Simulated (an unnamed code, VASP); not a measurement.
**One calculation of ScCu, two programs**

File INCAR:

```
SYSTEM = ScCu
  ALGO = Normal
  EDIFF = 1E-6
  ENCUT = 520
  ISIF = 2
  ISMEAR = -1
  LASPH = .True.
  LCHARG = .False.
  LREAL = .False.
  LWAVE = .False.
  NBANDS = 18
  NELM = 80
  PREC = Accurate
  SIGMA = 0.05
```

The input KPOINTS:

```
k-points
0
Gamma
  11 11 11
  0 0 0
```

The input POSCAR:

```
ScCu
1.0
    3.2885600000      0.0000000000      0.0000000000
    0.0000000000      3.2885600000      0.0000000000
    0.0000000000      0.0000000000      3.2560000000
Sc Cu
1 1
Direct
    0.5000000000      0.5000000000      0.5000000000
    0.0000000000      0.0000000000      0.0000000000
```

Input for the unnamed code:

```yaml
crystal:
  lattice:
    - [3.28856, 0.0, 0.0]
    - [0.0, 3.28856, 0.0]
    - [0.0, 0.0, 3.256]
  atoms:
    - { symbol: Sc, position: [0.5, 0.5, 0.5] }
    - { symbol: Cu, position: [0.0, 0.0, 0.0] }
kpoints:
  mp_grid: { grid: [11, 11, 11] }
  band_path:
    path:
      - [0.0, 0.0, 0.0]
      - [0.0, 0.5, 0.0]
      - [0.5, 0.5, 0.0]
      - [0.0, 0.0, 0.0]
      - [0.0, 0.0, 0.5]
      - [0.0, 0.5, 0.5]
      - [0.5, 0.5, 0.5]
      - [0.0, 0.0, 0.5]
      - [0.0, 0.5, 0.0]
    npoints: 5
scf:
  occupations: { method: fermi_dirac, width: 0.05 }
hamiltonian:
  xc: lda
  pseudopotentials: { kind: all_electron, lapw: { basis_error: 0.0005 } }
output:
  forces: true
  stress: true
  eigenvalues: true
```

Change from the starting cell: equal xx and yy strain of +1 %.

Alike in both runs: task single point; functional LDA; k mesh 11 × 11 × 11; occupations fermi-dirac, width 0.05 eV; no spin polarisation.

|  | VASP | unnamed code |
| --- | --- | --- |
| version | VASP 6.6.1 | unnamed code |
| potentials or method | VASP PAW LDA potentials, release 64 (Sc_sv, Cu), cutoff 520 eV | all-electron LAPW, scalar-relativistic |

|  | VASP | unnamed code | unnamed code less VASP |
| --- | --- | --- | --- |
| pressure (GPa) | -8.4 | -9.0 | -0.63 |
| traceless stress, the component that is largest in VASP (GPa) | 0.24 | 0.25 | +0.011 |

LDA's correlation is that of Perdew and Zunger in VASP and of Perdew and Wang (1992) in the unnamed code. The unnamed code ran all-electron here, and VASP with PAW potentials.

Run times:

- unnamed code: 21 s of wall time on 1 thread of an Intel Xeon Platinum 8488C (Sapphire Rapids), started by `dft run input.yaml --threads 1 --pin off --max-ram 3072MiB --backend cpu --events-out ev --progress --plain --runs-dir out`.

Each time is that of a single run on a shared host, so it is rough. A run may also have computed things that aren't shown. The unnamed code was a development build.
